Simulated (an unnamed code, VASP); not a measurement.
# One calculation of YN2, two programs

The input INCAR:

```
  PREC = Accurate
  ENCUT = 520
  EDIFF = 1E-6
  ISMEAR = 0
  SIGMA = 0.05
  LREAL = False
  LASPH = True
  NELM = 80
  ALGO = Normal
  ISIF = 2
  LWAVE = False
  LCHARG = True
  GGA = PS
  LELF = True
  LVHAR = True
  NBANDS = 18
```

The input KPOINTS:

```
regular mesh
0
Gamma
  10 10 10
```

File POSCAR:

```
YN2
1.0
    3.4508622678      0.0345086227      0.0000000000
   -1.6955457900      2.9712800775      0.0000000000
    0.0000000000      0.0000000000      3.1854056289
Y N
1 2
Direct
    0.0000000000      0.0000000000      0.0000000000
    0.3333333333      0.6666666667      0.5000000000
    0.6666666667      0.3333333333      0.5000000000
```

Input for the unnamed code:

```yaml
crystal:
  lattice:
    - [3.4508622678, 0.0345086227, 0.0]
    - [-1.69554579, 2.9712800775, 0.0]
    - [0.0, 0.0, 3.1854056289]
  atoms:
    - { symbol: "Y", position: [0.0, 0.0, 0.0] }
    - { symbol: "N", position: [0.3333333333, 0.6666666667, 0.5] }
    - { symbol: "N", position: [0.6666666667, 0.3333333333, 0.5] }
basis:
  ecutwfc: 420
  ecutrho_ratio: 4
kpoints:
  mp_grid: { grid: [10, 10, 10] }
hamiltonian:
  xc: pbesol
scf:
  occupations: { method: gaussian, width: 0.05 }
output:
  forces: true
  stress: true
  eigenvalues: true
```

Change from the starting cell: strain e6 = +0.02, atoms carried along.

Alike in both runs: task single point; functional PBEsol; k mesh 10 × 10 × 10; occupations gaussian, width 0.05 eV; no spin polarisation.

|  | VASP | unnamed code |
| --- | --- | --- |
| version | VASP 6.6.1 | unnamed code |
| potentials or method | VASP PAW PBE potentials, release 64 (Y_sv, N), cutoff 520 eV | scalar-relativistic, plane waves, PAW |
| valence electrons in the cell | 21 | 21 |

|  | VASP | unnamed code | unnamed code less VASP |
| --- | --- | --- | --- |
| gap on the k mesh at the Fermi level (eV) | none | none | - |
| pressure (GPa) | 0.0 | 0.0 | +0.05 |
| traceless stress, the component that is largest in VASP (GPa) | -0.50 | -0.48 | +0.013 |
| rms of the force components (eV/Å) | 0.095 | 0.096 | +0.0011 |

VASP's potentials were made for PBE, not for PBEsol. Atom by atom the forces differ by 0.001 eV/Å (rms over components). A gap of «none» marks a metal or a gap that the smearing closes.
